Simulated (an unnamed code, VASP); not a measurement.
**Pt in VASP and in the unnamed code**

```
Pt
1.0
     4.81110    0.00000    0.00000
    -2.40555    4.16654    0.00000
     0.00000    0.00000   36.70117
Pt
12
Direct
  0.66667 0.33333 0.64522
  0.33333 0.66667 0.63249
  0.00000 0.00000 0.63073
  0.66671 0.99172 0.70364
  0.32501 0.33329 0.70364
  0.00828 0.67499 0.70364
  0.66862 0.66551 0.76739
  0.33449 0.00311 0.76739
  0.99689 0.33138 0.76739
  0.66667 0.33333 0.83184
  0.33333 0.66667 0.83084
  0.00000 0.00000 0.83156
```

Alike in both runs: task single point; functional PBE; k mesh 9 × 9 × 1; occupations methfessel-paxton of order 1, width 0.1 eV; no spin polarisation.

|  | VASP | unnamed code |
| --- | --- | --- |
| version | VASP 6.6.1 | unnamed code |
| potentials or method | VASP PAW PBE potentials, release 64 (Pt) | scalar-relativistic, plane waves, PAW |
| plane-wave cutoff (eV) | 400 | 420 |
| valence electrons in the cell | 120 | 216 |

|  | VASP | unnamed code | unnamed code less VASP |
| --- | --- | --- | --- |
| gap on the k mesh at the Fermi level (eV) | none | none | - |
| rms of the force components (eV/Å) | 0.331 | 0.330 | -0.0006 |

Atom by atom the forces differ by 0.008 eV/Å (rms over components). A gap of «none» marks a metal or a gap that the smearing closes. The functional is the same, so the differences come from potentials, cutoffs and numerics. VASP's potentials hold 120 valence electrons a cell and the unnamed code's 216, so a difference there can come from the potentials and not from the codes.

Spin-orbit coupling is off throughout.

How long it took:

|  | VASP | unnamed code |
| --- | --- | --- |
| wall time | not given | 6.2 s |
| run on | 1 core | 4 threads |
| processor | Intel Xeon 8259CL | AMD EPYC 7R13 (Zen 3) |
| GPUs | none | 1 NVIDIA H100 GPU |
| launch command | `mpirun -np 1 vasp_std > vasp.out` | not recorded |

Each run was timed once on a host shared with other jobs, which can slow it. A time includes anything else that the run computed. The unnamed code was a development build.
